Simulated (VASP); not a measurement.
Input of a VASP 6.6.1 run:

Contents of INCAR:

```
ALGO     = Normal         # electronic algorithm
EDIFF    = 1E-6           # SCF threshold, eV
ENCUT    = 520            # plane-wave cutoff, eV
GGA      = PE             # functional
GGA_COMPAT= F            
ISIF     = 2              # what is computed and relaxed
ISMEAR   = -1             # smearing method
LASPH    = T              # aspherical terms in the spheres
LCHARG   = F              # write CHGCAR
LREAL    = Auto         
LWAVE    = F              # write WAVECAR
NBANDS   = 128            # bands
NELM     = 120            # most SCF steps
PREC     = Accurate       # precision mode
SIGMA    = 0.01           # smearing width, eV
```

KPOINTS

```
Automatic mesh
0
Gamma
  1 1 1
  0.25 0.25 0.25
```

File POSCAR:

```
Al15GeO24
1.0
    2.4039417600      1.3879164200      4.3742070900
   -4.8078835200      2.7758328500      8.7484141900
    0.0000000000     -5.5516656900      8.7484141900
Al Ge O
15 1 24
Direct
    0.6598814711      0.3246141257      0.3220771656
    0.1488006739      0.0749969597      0.0736894701
    0.3544567340      0.1748379476      0.1750787969
    0.6480071769      0.3209192830      0.8295331834
    0.8507958434      0.4267907499      0.9272477007
    0.1550168479      0.0683817157      0.5756868205
    0.3564026584      0.1726235822      0.6781644605
    0.6425948663      0.8293776151      0.3236504099
    0.8560046630      0.9262848778      0.4251686914
    0.1494098881      0.5760276133      0.0705587892
    0.3501951226      0.6801788925      0.1729809294
    0.6483118218      0.8231688522      0.8239290151
    0.8519876418      0.9263150560      0.9261151922
    0.1390911518      0.5744038590      0.5752927211
    0.3477613245      0.6759105659      0.6785436367
    0.8637802341      0.4292479852      0.4318169082
    0.4453968216      0.0275649074      0.3743029389
    0.9480942151      0.1243357771      0.2773967825
    0.0605678017      0.3762804932      0.2115560309
    0.7504867743      0.2218628163      0.0282452249
    0.2845468922      0.2618518349      0.4740310307
    0.5518970237      0.4721899130      0.1260627022
    0.4448785214      0.0275380095      0.8756424616
    0.9454763972      0.1246114912      0.7777576439
    0.0540996966      0.3738863708      0.7214006489
    0.7593541731      0.2115819739      0.5302572174
    0.2492692407      0.2772650772      0.9717786905
    0.5272998687      0.4721662470      0.6416419851
    0.4190436367      0.5287148683      0.3763275830
    0.9416656108      0.6433943768      0.2617603627
    0.0578528275      0.8777105281      0.2214868023
    0.7493887190      0.7227765113      0.0269564095
    0.2513701312      0.7759783936      0.4721858912
    0.5573974879      0.9743072502      0.1234240708
    0.4451400717      0.5285106471      0.8755467999
    0.9374069558      0.6256430314      0.7794148962
    0.0559558235      0.8734106456      0.7229696847
    0.7464127738      0.7213500646      0.5273093480
    0.2521067451      0.7804539250      0.9682694663
    0.5598368667      0.9657780411      0.6267655801
```

Potentials or basis: VASP PAW PBE potentials, release 64 (Al, Ge_d, O).

Run with:

```console
$ cat potpaw_PBE.64/Al/POTCAR potpaw_PBE.64/Ge_d/POTCAR potpaw_PBE.64/O/POTCAR > POTCAR
$ mpirun -np 1 vasp_std > vasp.out
```

(1) Predict the pressure.

(2) What does it give for the band gap on the k mesh?

(3) Predict the largest force.

Results:

(1) 4.9 GPa.

(2) zero (an odd number of electrons rules out a gap without spin polarisation).

(3) 0.018 eV/Å.

Caveat: the k points lie up to 1.22 Å⁻¹ apart, too coarse for converged energies and pressures of a metal; an odd number of electrons without spin polarisation forces a metal; a magnetic or distorted state may lie lower.

The PBE single point behind this (40 atoms in its input) took 2.6 min on one MPI rank of Intel Xeon 8481C. The host was shared, so the time is rough.
